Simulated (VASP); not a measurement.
# CdS (P1) in VASP: single point with PBEsol

Aim: the single point of CdS with PBEsol.

Everything below comes from runs of VASP 6.6.1. Logs are shortened: lines on timing, memory, paths and dates and some standing lists are left out, and cuts for length are marked.

### Step 1. The cell of the first run

The typed cell holds 4 atoms: a = 4.150 Å, b = 4.150 Å, c = 6.737 Å, α = 90.00°, β = 90.00°, γ = 120.00°.

### Step 2. Single point, PBEsol

INCAR reads:

```
SYSTEM = CdS
PREC = Accurate ; ENCUT = 520
EDIFF = 1E-6 ; ISMEAR = 0
SIGMA = 0.05 ; LREAL = .FALSE.
LASPH = .TRUE. ; NELM = 60
ALGO = Normal ; ISIF = 2
LWAVE = .FALSE. ; LCHARG = .FALSE.
GGA = PS ; NBANDS = 26
```

KPOINTS reads:

```
regular mesh
0
G
  9 9 4
  0 0 0
```

POSCAR reads:

```
CdS
1.0
    4.1500000000      0.0000000000      0.0000000000
   -2.0750000000      3.5940054257      0.0000000000
    0.0000000000      0.0000000000      6.7370000000
Cd S
2 2
Direct
    0.3333333333      0.6666666667      0.0000000000
    0.6666666667      0.3333333333      0.5000000000
    0.3333333333      0.6666666667      0.3750000000
    0.7028112450      0.3333333333      0.8750000000
```

Potentials or basis: VASP PAW PBE potentials, release 64 (Cd, S).

Command:

```sh
$ cat potpaw_PBE.64/Cd/POTCAR potpaw_PBE.64/S/POTCAR > POTCAR
$ mpirun -np 1 vasp_std > vasp.out
```

OUTCAR:

```text
SYSTEM = CdS
   PREC = Accurate
   ENCUT = 520
   EDIFF = 1E-6
   ISMEAR = 0
   LREAL = .FALSE.
   LASPH = .TRUE.
   NELM = 60
   ISIF = 2
   GGA = PS

 ion  position               nearest neighbor table
   1  0.333  0.667  0.000-   4 2.42   3 2.53   4 2.54   4 2.66
   2  0.667  0.333  0.500-   4 2.53   3 2.54   3 2.54   3 2.54
   3  0.333  0.667  0.375-   1 2.53   2 2.54   2 2.54   2 2.54
   4  0.703  0.333  0.875-   1 2.42   2 2.53   1 2.54   1 2.66

  LATTYP: Found a hexagonal cell.
 ALAT       =     4.1500000000
 C/A-ratio  =     1.6233734940

  Lattice vectors:

 A1 = (   4.1500000000,   0.0000000000,   0.0000000000)
 A2 = (  -2.0750000000,   3.5940054257,   0.0000000000)
 A3 = (   0.0000000000,   0.0000000000,   6.7370000000)

Analysis of symmetry for initial positions (statically):
=====================================================================
 Subroutine PRICEL returns:
 Original cell was already a primitive cell.

 Routine SETGRP: Setting up the symmetry group for a
 hexagonal supercell.

 Subroutine GETGRP returns: Found  1 space group operations
 (whereof  1 operations were pure point group operations)
 out of a pool of 24 trial point group operations.

The static configuration has the point symmetry C_1 .

Analysis of symmetry for dynamics (positions and initial velocities):
=====================================================================
 Subroutine PRICEL returns:
 Original cell was already a primitive cell.

 Routine SETGRP: Setting up the symmetry group for a
 hexagonal supercell.

 Subroutine GETGRP returns: Found  1 space group operations
 (whereof  1 operations were pure point group operations)
 out of a pool of 24 trial point group operations.

The dynamic configuration has the point symmetry C_1 .

 Subroutine INISYM returns: Found  1 space group operations
 (whereof  1 operations are pure point group operations),
 and found     1 'primitive' translations

----------------------------------------------------------------------------------------

                                     Primitive cell

  volume of cell :     100.4832

[... 86 lines left out ...]
   ISPIN  =      1    spin polarized calculation?
   LNONCOLLINEAR =      F non collinear calculations
   LSORBIT =      F    spin-orbit coupling
   LASPH  =      T    aspherical Exc in radial PAW
   ENCUT  =  520.0 eV  38.22 Ry    6.18 a.u.   7.72  7.72 12.53*2*pi/ulx,y,z
   NELM   =     60;   NELMIN=  2; NELMDL= -5     # of ELM steps
   EDIFF  = 0.1E-05   stopping-criterion for ELM
   LREAL  =      F    real-space projection
   EDIFFG = 0.1E-04   stopping-criterion for IOM
   NSW    =      0    number of steps for IOM
   IBRION =     -1    ionic relax: 0-MD 1-quasi-New 2-CG
   NFREE  =      0    steps in history (QN), initial steepest desc. (CG)
   ISIF   =      2    stress and relaxation
   ISYM   =      2    0-nonsym 1-usesym 2-fastsym
   POTIM  = 0.5000    time-step for ionic-motion
   TEBEG  =    0.0;   TEEND  =   0.0 temperature during run
   PSTRESS=    0.0 pullay stress
   NELECT =      36.0000    total number of electrons
   NUPDOWN=      -1.0000    fix difference up-down
   EMIN   =  10.00;   EMAX   =-10.00  energy-range for DOS
   EFERMI =   0.00;   METHOD = LEGACY
   ISMEAR =     0;   SIGMA  =   0.05  broadening in eV -4-tet -1-fermi 0-gaus
   EFERMI_NEDOS =   21; number of points for ismear=-14 and -15
   IALGO  =     38    algorithm
   IMIX   =      4    mixing-type and parameters
     AMIX     =   0.40;   BMIX     =  1.00
     AMIX_MAG =   1.60;   BMIX_MAG =  1.00
  volume/ion in A,a.u.               =      25.12       169.52
  Fermi-wavevector in a.u.,A,eV,Ry     =   1.162727  2.197236 18.394190  1.351935
  Thomas-Fermi vector in A             =   2.299285
   LORBIT       =      0    0 simple, 1 ext, 2 COOP (PROOUT), +10 PAW based schemes
   GGA     = PS    functional components
   LHFCALC =     F    Hartree Fock is set to
   AEXX    =    0.0000 exact exchange contribution
   IVDW    =     0    specifies the selected vdW correction
   LEPSILON=     F    determine dielectric tensor
   LRPA    =     F    only Hartree local field effects (RPA)
 non-spin polarized calculation
 Gauss-broadening in eV      SIGMA  =   0.05
  energy-cutoff  :      520.00
  volume of cell :      100.48
 maximum number of plane-waves:      2731
   NGX = 15   NGY = 15   NGZ = 25

 number of electron      35.9999996 magnetization

 Free energy of the ion-electron system (eV)
  ---------------------------------------------------
  ext. energy  EPLUGINS =         0.00000000
  ---------------------------------------------------
  free energy    TOTEN  =       -13.57021818 eV

  energy without entropy =      -13.57021818  energy(sigma->0) =      -13.57021818

 E-fermi :   1.3629     XC(G=0):  -9.3116

 val. band max:        1.1072845073   @ k =   0.0000   0.0000   0.0000
 cond. band min:       2.1663159510   @ k =   0.0000   0.0000   0.0000
 fundamental gap:      1.0590314436
 Fermi energy:         1.3628563810

 k-point     1 :       0.0000    0.0000    0.0000
  band No.  band energies     occupation
      1     -11.2229      2.00000
      2     -10.7847      2.00000
      3      -6.6374      2.00000
      4      -6.5742      2.00000
      5      -6.5269      2.00000
      6      -6.4837      2.00000
[... 685 lines left out ...]
     25       9.4050      0.00000
     26       9.9871      0.00000

 [... further k-points ...]

------------------------ aborting loop because EDIFF is reached ----------------------------------------

  FORCE on cell =-STRESS in cart. coord.  units (eV):
  Direction    XX          YY          ZZ          XY          YZ          ZX
  --------------------------------------------------------------------------------------
  -------------------------------------------------------------------------------------
  Total       -0.1630825     -0.3750168     -0.0767780      0.9572197      0.1526711      0.5726893
  in kB       -2.6003069     -5.9795418     -1.2242041     15.2626104      2.4342999      9.1313778
  external PRESSURE =      -3.2680176 kB  Pullay stress =       0.0000000 kB

 VOLUME and BASIS-vectors are now :
 -----------------------------------------------------------------------------
  energy-cutoff  :      520.00
  volume of cell :      100.48
      direct lattice vectors                 reciprocal lattice vectors
     4.150000000  0.000000000  0.000000000     0.240963855  0.139120547  0.000000000
    -2.075000000  3.594005426  0.000000000     0.000000000  0.278241094  0.000000000
     0.000000000  0.000000000  6.737000000     0.000000000  0.000000000  0.148434021

 POSITION                                       TOTAL-FORCE (eV/Angst)
 -----------------------------------------------------------------------------------
     -0.00000      2.39600      0.00000         0.737322      0.181813      0.033733
      2.07500      1.19800      3.36850         0.010508      0.001670     -0.050146
     -0.00000      2.39600      2.52637         0.074288      0.006165      0.073957
      2.22500      1.19800      5.89487        -0.822118     -0.189647     -0.057543
 -----------------------------------------------------------------------------------
    total drift:                                0.000002      0.000066     -0.000678

  FREE ENERGIE OF THE ION-ELECTRON SYSTEM (eV)
  ---------------------------------------------------
  free  energy   TOTEN  =       -13.5702181823 eV

  energy  without entropy=      -13.5702181823  energy(sigma->0) =      -13.57021818
```

OSZICAR:

```text
N       E                     dE             d eps       ncg     rms          rms(c)
DAV:   1     0.246270915183E+03    0.24627E+03   -0.17500E+04  8476   0.127E+03
DAV:   2    -0.746771044108E+00   -0.24702E+03   -0.23836E+03  9136   0.318E+02
DAV:   3    -0.144349958724E+02   -0.13688E+02   -0.13600E+02 10258   0.749E+01
DAV:   4    -0.145773896345E+02   -0.14239E+00   -0.14224E+00  9696   0.739E+00
DAV:   5    -0.145794702609E+02   -0.20806E-02   -0.20805E-02 10092   0.896E-01    0.109E+01
DAV:   6    -0.136003244155E+02    0.97915E+00   -0.18325E+00 11330   0.150E+01    0.856E+00
DAV:   7    -0.135782696422E+02    0.22055E-01   -0.64885E-01  8878   0.438E+00    0.379E+00
DAV:   8    -0.135717361277E+02    0.65335E-02   -0.88002E-02  9010   0.298E+00    0.495E-01
DAV:   9    -0.135701146172E+02    0.16215E-02   -0.14952E-02  9588   0.153E+00    0.144E-01
DAV:  10    -0.135701174667E+02   -0.28495E-05   -0.10974E-03  9352   0.346E-01    0.909E-02
DAV:  11    -0.135701637722E+02   -0.46305E-04   -0.13538E-04  9606   0.728E-02    0.720E-02
DAV:  12    -0.135702214042E+02   -0.57632E-04   -0.85433E-05  8604   0.506E-02    0.454E-02
DAV:  13    -0.135702175666E+02    0.38376E-05   -0.14885E-05 10328   0.358E-02    0.660E-03
DAV:  14    -0.135702181823E+02   -0.61575E-06   -0.84086E-07  6264   0.942E-03
   1 F= -.13570218E+02 E0= -.13570218E+02  d E =-.422147E-15
```

It took 2.5 min on 1 thread of Intel Xeon 6975P-C (Granite Rapids), shared host; peak memory 0.47 GiB.

What came out:

| Item | Value |
| --- | --- |
| Free energy | -13.5702 eV |
| Pressure | -0.3 GPa |
| Largest force | 0.846 eV/Å |
| Band gap on the k mesh | 1.06 eV |

Forces in eV/Å, atoms in the order of the input:
```
Cd   0.737  0.182  0.034
Cd   0.011  0.002 -0.050
S    0.074  0.006  0.074
S   -0.822 -0.190 -0.058
```

Stress tensor (GPa, compression positive):
```
-0.26  1.53  0.91
 1.53 -0.60  0.24
 0.91  0.24 -0.12
```

Levels at points of the mesh, in eV from the valence-band top:
```tsv
k point	band 16	band 17	band 18	band 19	band 20	band 21
(0.00, 0.00, 0.00)	-0.05	-0.01	0.00	1.06	2.68	6.36
(0.00, 0.00, 0.50)	-0.42	-0.39	-0.27	2.72	2.74	6.05
```

Caveat: the PAW data sets were made with another functional, which shifts forces and pressure a little.
